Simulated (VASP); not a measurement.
A run of VASP 6.6.1 is set up as follows.

Contents of POSCAR:

```
Al30GaO48
1.0
    4.8078835200      2.7758328500      8.7484141900
   -4.8078835200      2.7758328500      8.7484141900
    0.0000000000     -5.5516656900      8.7484141900
Ga Al O
1 30 48
Direct
    0.3750444700      0.3753613900      0.3755312100
    0.0738741400      0.0742523200      0.0742627200
    0.1765957800      0.1769652600      0.1769522500
    0.3229952200      0.3285745900      0.8180105600
    0.4219169800      0.4274896300      0.9328996900
    0.0747782800      0.0765741500      0.5719945700
    0.1700603700      0.1747938400      0.6751520000
    0.3281826400      0.8180743900      0.3233798100
    0.4271684800      0.9328112200      0.4223025100
    0.0762636100      0.5719530600      0.0751618600
    0.1745011500      0.6750973900      0.1704476900
    0.3247242300      0.8244331300      0.8239651800
    0.4253570400      0.9269155800      0.9264397100
    0.0753607400      0.5760190600      0.5804559300
    0.1785231800      0.6742292600      0.6757483200
    0.8176424000      0.3232946600      0.3286195200
    0.9324347200      0.4222665900      0.4275324100
    0.5715884300      0.0751997000      0.0766032300
    0.6747750900      0.1704085400      0.1748986800
    0.8235493800      0.3251486300      0.8244767900
    0.9260115900      0.4257707300      0.9269419500
    0.5800992100      0.0756418200      0.5760360000
    0.6752901100      0.1788944000      0.6742853700
    0.8241133500      0.8238793100      0.3251075400
    0.9266072700      0.9263871600      0.4257665100
    0.5756128000      0.5803818000      0.0758535700
    0.6739095600      0.6756873400      0.1789157300
    0.8244636600      0.8248753900      0.8249069300
    0.9256075200      0.9260198700      0.9259888100
    0.5735245200      0.5738917200      0.5739372700
    0.6762412000      0.6765904000      0.6766451000
    0.2235357300      0.0284988500      0.3740633000
    0.4874248000      0.1141645800      0.2728667000
    0.0281981100      0.3740110300      0.2238810500
    0.3736829800      0.2239013700      0.0285257600
    0.1138271100      0.2727824300      0.4879054600
    0.2724821900      0.4877968700      0.1142164600
    0.2203269800      0.0278321000      0.8767126900
    0.4729377000      0.1231030600      0.7844349600
    0.0266972900      0.3753742400      0.7238707400
    0.3750788800      0.1924181300      0.5584415300
    0.1246540300      0.2779285800      0.9733206800
    0.2627393700      0.4779704000      0.6366892500
    0.1920744300      0.5584701500      0.3754068800
    0.4776620300      0.6366974200      0.2630334400
    0.0274940000      0.8766538200      0.2206951000
    0.3751016200      0.7237706200      0.0270347000
    0.1227256100      0.7844173800      0.4732895400
    0.2775775600      0.9732636100      0.1250401100
    0.2197143500      0.5307695400      0.8754445100
    0.4725587600      0.6258241200      0.7775858300
    0.0285620300      0.8754116500      0.7219865600
    0.3764511900      0.7223160700      0.5270152800
    0.1225713000      0.7856135300      0.9682557400
    0.2771940700      0.9664853900      0.6277613200
    0.7234601500      0.0270285500      0.3754583200
    0.9729242400      0.1250069800      0.2779669700
    0.5579692200      0.3754394700      0.1925016000
    0.8762722400      0.2207122600      0.0278819100
    0.6362672800      0.2629659400      0.4780993600
    0.7839750400      0.4732721600      0.1231485300
    0.7216498100      0.0288453700      0.8754283500
    0.9678855900      0.1229249500      0.7856642100
    0.5265768300      0.3768034100      0.7223614700
    0.8750591700      0.2199949100      0.5308660800
    0.6273855200      0.2775601600      0.9664433400
    0.7772043200      0.4729026500      0.6258795800
    0.7219669900      0.5269525100      0.3768549900
    0.9661069600      0.6277406400      0.2776091400
    0.5304556900      0.8754293000      0.2200627400
    0.8750930000      0.7219330800      0.0288847500
    0.6254567600      0.7775693400      0.4729343100
    0.7853007700      0.9682321400      0.1229171100
    0.7226348600      0.5301255200      0.8742378700
    0.9648515300      0.6279504200      0.7826467300
    0.5298090000      0.8741769600      0.7230150500
    0.8738111100      0.7230068800      0.5301958000
    0.6275608000      0.7826054000      0.9652166200
    0.7822357200      0.9652198600      0.6279382100
```

The input INCAR.step1:

```
PREC = Accurate ; ENCUT = 580
ISMEAR = -1 ; SIGMA = 0.01
LREAL = Auto ; LASPH = T
NELM = 120 ; NELECT = 394.0
NBANDS = 240 ; GGA = PE
ALGO = Normal ; EDIFF = 1E-5
LWAVE = T ; LCHARG = F
GGA_COMPAT = F
```

INCAR.step2

```
PREC = Accurate ; ENCUT = 580
EDIFF = 1E-6 ; ISMEAR = -1
SIGMA = 0.01 ; LREAL = Auto
LASPH = T ; NELM = 120
ALGO = Normal ; ISIF = 2
LWAVE = F ; LCHARG = F
METAGGA = R2SCAN ; LMIXTAU = T
NELECT = 394.0 ; NBANDS = 240
ISTART = 1 ; GGA_COMPAT = F
```

Contents of KPOINTS:

```
Automatic mesh
0
Gamma
  1 1 1
```

Potentials or basis: VASP PAW PBE potentials, release 64 (Ga_d, Al, O).

Command:

```console
$ cat potpaw_PBE.64/Ga_d/POTCAR potpaw_PBE.64/Al/POTCAR potpaw_PBE.64/O/POTCAR > POTCAR
$ cp INCAR.step1 INCAR
$ mpirun -np 1 vasp_gam > vasp.out
$ cp INCAR.step2 INCAR
$ mpirun -np 1 vasp_gam > vasp.out
```

(1) Estimate the largest force.

Results:

(1) 0.261 eV/Å.

Caveat: the k points lie up to 0.79 Å⁻¹ apart; the cell carries a net charge on a neutralising background, which shifts energy and pressure; the PAW data sets were made with another functional, which shifts forces and pressure a little.

Time and hardware: a run of the r2SCAN single point behind this (79 atoms in its input) needed 23 min of wall time on one MPI rank of AMD EPYC (Zen 5). The host was shared, so the time is rough.
